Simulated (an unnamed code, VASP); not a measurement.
KF: VASP beside the unnamed code

File INCAR:

```
SYSTEM = KF
ALGO = Normal ; EDIFF = 1E-6
ENCUT = 520 ; GGA = PE
ISIF = 2 ; ISMEAR = -1
LASPH = .True. ; LCHARG = .False.
LREAL = .False. ; LWAVE = .False.
NBANDS = 24 ; NELM = 100
PREC = Accurate ; SIGMA = 0.02
```

File KPOINTS:

```
k-points
0
Gamma
  6 6 6
  0 0 0
```

POSCAR

```
KF
1.0
    4.4850022171      0.0897000443      0.0000000000
   -2.1648185914      3.8392758339      0.0000000000
    0.0000000000      0.0000000000      5.2712956397
K F
2 2
Direct
    0.3274754743      0.6669933295     -0.0625000000
    0.6725245257      0.3330066705      0.4375000000
    0.3282751468      0.6668491233      0.4375000000
    0.6717248532      0.3331508767      0.9375000000
```

Input for the unnamed code:

```yaml
crystal:
  lattice:
    - [4.4850022171, 0.0897000443, 0.0]
    - [-2.1648185914, 3.8392758339, 0.0]
    - [0.0, 0.0, 5.2712956397]
  atoms:
    - { symbol: K, position: [0.3274754743, 0.6669933295, -0.0625] }
    - { symbol: K, position: [0.6725245257, 0.3330066705, 0.4375] }
    - { symbol: F, position: [0.3282751468, 0.6668491233, 0.4375] }
    - { symbol: F, position: [0.6717248532, 0.3331508767, 0.9375] }
kpoints:
  mp_grid: { grid: [6, 6, 6] }
  band_path:
    path:
      - [0.0, 0.0, 0.0]
      - [0.5, 0.0, 0.0]
      - [0.3333333333, 0.3333333333, 0.0]
      - [0.0, 0.0, 0.5]
      - [0.5, 0.0, 0.5]
      - [0.3333333333, 0.3333333333, 0.5]
    npoints: 1
hamiltonian:
  xc: pbe
scf:
  occupations: { method: fermi_dirac, width: 0.02 }
  n_extra_bands: 5
output:
  forces: true
  stress: true
  eigenvalues: true
```

Change from the starting cell: shear_xy strain +4.0%.

Alike in both runs: task single point; functional PBE; k mesh 6 × 6 × 6; occupations fermi-dirac, width 0.02 eV; no spin polarisation.

```csv
,VASP,unnamed code
version,VASP 6.6.1,unnamed code
potentials or method,"VASP PAW PBE potentials, release 64 (K_sv, F)","plane waves, PAW"
plane-wave cutoff (eV),520,420
valence electrons in the cell,32,32
```

The unnamed code gave:

```
gap on the k mesh at the Fermi level (eV)                     : 5.38
pressure (GPa)                                                : 1.2
traceless stress, the component that is largest in VASP (GPa) : 0.30
```

Q: Which values does VASP return?

A: gap on the k mesh at the Fermi level (eV): 5.37; pressure (GPa): 1.2; traceless stress, the component that is largest in VASP (GPa): 0.32.

With one functional, cell and mesh, what is left measures potentials, basis and numerics.

Time and hardware:

|  | VASP | unnamed code |
| --- | --- | --- |
| wall time | not given | 3.1 s |
| run on | 1 core | 4 threads |
| processor | Intel Xeon Platinum 8488C (Sapphire Rapids) | Arm Neoverse V1 |
| launch command | `mpirun -np 1 vasp_std > vasp.out` | `dft run input.yaml --threads 4 --pin off --max-ram 4608MiB --backend cpu --events-out ev --progress --plain --runs-dir out` |

Each time is that of a single run on a host shared with other jobs, which can slow it. A run may also have computed things that aren't shown. The unnamed code was a development build. These times show the scale of the cost.
